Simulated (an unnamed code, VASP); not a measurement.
# AlN: VASP beside the unnamed code

Contents of INCAR:

```
SYSTEM = AlN
PREC = Accurate ; ENCUT = 520
EDIFF = 1E-6 ; ISMEAR = 0
SIGMA = 0.05 ; LREAL = .FALSE.
LASPH = .TRUE. ; NELM = 60
ALGO = Normal ; ISIF = 2
LWAVE = .FALSE. ; LCHARG = .TRUE.
GGA = PE ; LELF = .TRUE.
LVHAR = .TRUE. ; NBANDS = 16
```

KPOINTS

```
Automatic mesh
0
G
  12 12 6
  0 0 0
```

File POSCAR:

```
AlN
1.0
    3.1302395629      0.0000000000      0.0000000000
   -1.5651197815      2.7108669814      0.0000000000
    0.0000000000      0.0000000000      5.0179796548
Al N
2 2
Direct
    0.3333333333      0.6666666667      0.0017287175
    0.6666666667      0.3333333333      0.5017287175
    0.2620700930      0.6144983540      0.3832712825
    0.6666666667      0.3333333333      0.8832712825
```

Input for the unnamed code:

```yaml
crystal:
  lattice:
    - [3.1302395629, 0.0, 0.0]
    - [-1.5651197815, 2.7108669814, 0.0]
    - [0.0, 0.0, 5.0179796548]
  atoms:
    - { symbol: Al, position: [0.3333333333, 0.6666666667, 0.0017287175] }
    - { symbol: Al, position: [0.6666666667, 0.3333333333, 0.5017287175] }
    - { symbol: "N", position: [0.262070093, 0.614498354, 0.3832712825] }
    - { symbol: "N", position: [0.6666666667, 0.3333333333, 0.8832712825] }
basis:
  ecutwfc: 420
kpoints:
  mp_grid: { grid: [12, 12, 6] }
hamiltonian:
  xc: pbe
scf:
  occupations: { method: gaussian, width: 0.05 }
output:
  forces: true
  stress: true
  eigenvalues: true
  write_density: true
  write_potential: true
  elf: true
  volumetric_format: npy
```

Alike in both runs: task single point; functional PBE; k mesh 12 × 12 × 6; occupations gaussian, width 0.05 eV; no spin polarisation.

```csv
,VASP,unnamed code
version,VASP 6.6.1,unnamed code
potentials or method,"VASP PAW PBE potentials, release 64 (Al, N)","scalar-relativistic, plane waves, PAW"
plane-wave cutoff (eV),520,420
valence electrons in the cell,16,16
```

```csv
,VASP,unnamed code,unnamed code less VASP
gap on the k mesh at the Fermi level (eV),3.90,3.89,-0.009
least direct gap on the mesh (eV),3.90,3.89,-0.009
pressure (GPa),2.7,2.9,+0.24
"traceless stress, the component that is largest in VASP (GPa)",6.92,6.86,-0.066
rms of the force components (eV/Å),1.583,1.574,-0.0095
```

Atom by atom the forces differ by 0.010 eV/Å (rms over components). With one functional, cell and mesh, what is left measures potentials, basis and numerics.

Cost of the runs:

- unnamed code: 29 s of wall time on 1 thread of an Arm Neoverse V1, started by `dft run input.yaml --threads 1 --pin off --max-ram 2560MiB --backend cpu --events-out ev --progress --plain --runs-dir out`.

Each time is that of a single run on a shared host, so it is rough. A time includes anything else that the run computed. The unnamed code was a development build.
